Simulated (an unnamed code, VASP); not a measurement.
# SbTePd in VASP and in the unnamed code

```
Sb Te Pd
1.0
     6.53620    0.00000    0.00000
     0.00000    6.53620    0.00000
     0.00000    0.00000    6.53620
Sb Te Pd
4 4 4
Direct
  0.62800 0.62800 0.62800
  0.87200 0.37200 0.12800
  0.12800 0.87200 0.37200
  0.37200 0.12800 0.87200
  0.37279 0.37279 0.37279
  0.12721 0.62721 0.87279
  0.87279 0.12721 0.62721
  0.62721 0.87279 0.12721
  0.00318 0.00318 0.00318
  0.49682 0.99682 0.50318
  0.50318 0.49682 0.99682
  0.99682 0.50318 0.49682
```

Alike in both runs: task electric field gradients; functional r2SCAN; k mesh 5 × 5 × 5; occupations fermi-dirac, width 0.05 eV; no spin polarisation.

|  | VASP | unnamed code |
| --- | --- | --- |
| version | VASP 6.6.1 | unnamed code |
| potentials or method | VASP PAW PBE potentials, release 64 (Sb, Te, Pd) | plane-wave PAW, scalar-relativistic |
| plane-wave cutoff (eV) | 520 | 500 |
| valence electrons in the cell | 84 | 196 |

VASP gave:

* pressure (GPa): 2.9
* rms of the force components (eV/Å): 0.064
* size of Vzz on the site where it differs most (V/Å²): 6.4

Task: Estimate the unnamed code's values.

Result: Pressure (GPa): 3.0; rms of the force components (eV/Å): 0.071; size of Vzz on the site where it differs most (V/Å²): 18.1.

VASP's potentials were made for PBE, not for r2SCAN. Atom by atom the forces differ by 0.008 eV/Å (rms over components). With one functional, cell and mesh, what is left measures potentials, basis and numerics. VASP's potentials hold 84 valence electrons a cell and the unnamed code's 196, so a difference there can come from the potentials and not from the codes.

Neither program's run includes spin-orbit coupling.

How long it took:

- unnamed code: 195 s of wall time on 1 thread of an Arm Neoverse N1, started by `dft run input.yaml --threads 1 --pin off --max-ram 3072MiB --backend cpu --events-out ev --progress --plain --runs-dir out`.

Each time is that of a single run on a host shared with other jobs, which can slow it. A run may also have computed things that aren't shown. The unnamed code was a development build. These times show the scale of the cost.
